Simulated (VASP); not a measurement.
A run of VASP 6.6.1 is set up as follows.

The input INCAR:

```
SYSTEM = Hf7MgO15
ALGO = Normal
EDIFF = 1E-6
ENCUT = 520
GGA = PE
GGA_COMPAT = .FALSE.
ISIF = 2
ISMEAR = -1
LASPH = .TRUE.
LCHARG = .FALSE.
LREAL = .FALSE.
LWAVE = .FALSE.
NBANDS = 98
NELM = 120
PREC = Accurate
SIGMA = 0.01
```

The input KPOINTS:

```
k-points
0
G
  1 1 1
  0 0 0
```

The input POSCAR:

```
Hf7MgO15
1.0
   -3.6047748000      3.6047748000      5.2647067900
    3.6047748000     -3.6047748000      5.2647067900
    3.6047748000      3.6047748000     -5.2647067900
Hf Mg O
7 1 15
Direct
    0.0073196255     -0.0356739063      0.5116932686
    0.0188164360      0.4805146259     -0.0314985003
    0.5273715210     -0.0517589700     -0.0508378498
    0.0004675671     -0.0475404250     -0.0211308623
    0.0288913180      0.4938775080      0.4993012324
    0.5427056793     -0.0017865869      0.5096723379
    0.4922437594      0.4610380652     -0.0406060040
    0.4861150105      0.4786246674      0.5315064342
    0.1174346549      0.3154205318      0.7021222241
   -0.0190014195      0.8289340742      0.1786931322
    0.6138936395      0.8155108112      0.6965543312
    0.4022228689      0.1114876473      0.7532129330
    0.3577598907      0.6765864649      0.1734066716
    0.8365011811      0.1858434757      0.1703788819
    0.9151909781      0.6082056430      0.7352894833
    0.1542729012      0.5287236158      0.3165225467
    0.1804096000      0.9008566859      0.7983185246
    0.6728592399      0.3953068114      0.7994111033
    0.6712766580      0.9961719885      0.3084160764
    0.3149088683      0.1412870653      0.3155824048
    0.3881587064      0.6111908081      0.7757309833
    0.8972766882      0.1167032388      0.7834468605
    0.7856138678      0.6298788965      0.3275543038
```

Potentials or basis: VASP PAW PBE potentials, release 64 (Hf_pv, Mg, O).

The run is started by

```console
$ cat potpaw_PBE.64/Hf_pv/POTCAR potpaw_PBE.64/Mg/POTCAR potpaw_PBE.64/O/POTCAR > POTCAR
$ mpirun -np 1 vasp_gam > vasp.out
```

Question: What does it give for the largest force?

Answer: 0.134 eV/Å.

Question: Predict the pressure.

Answer: -2.0 GPa.

Forces on the atoms (eV/Å):
```
Hf   0.043 -0.020 -0.028
Hf   0.019 -0.042  0.037
Hf  -0.110 -0.001  0.011
Hf  -0.047  0.003 -0.042
Hf   0.032  0.007  0.051
Hf  -0.043  0.026  0.064
Hf  -0.032 -0.098  0.086
Mg   0.034  0.015 -0.016
O    0.021  0.035 -0.032
O    0.033  0.020  0.021
O    0.127  0.011  0.033
O    0.024  0.043  0.017
O    0.007  0.005 -0.012
O    0.028  0.008 -0.028
O    0.002  0.089  0.069
O   -0.013 -0.094 -0.052
O   -0.016 -0.035  0.021
O    0.003  0.084 -0.044
O   -0.011  0.000 -0.032
O   -0.084 -0.034 -0.077
O    0.075  0.003 -0.048
O   -0.030 -0.028 -0.017
O   -0.062  0.004  0.021
```

Caveat: the k points lie up to 1.06 Å⁻¹ apart, too coarse for converged energies, forces and pressures.

The PBE single point behind this (23 atoms in its input) took 52 s of wall time on one MPI rank of Intel Xeon 8481C. The host was shared with other jobs.
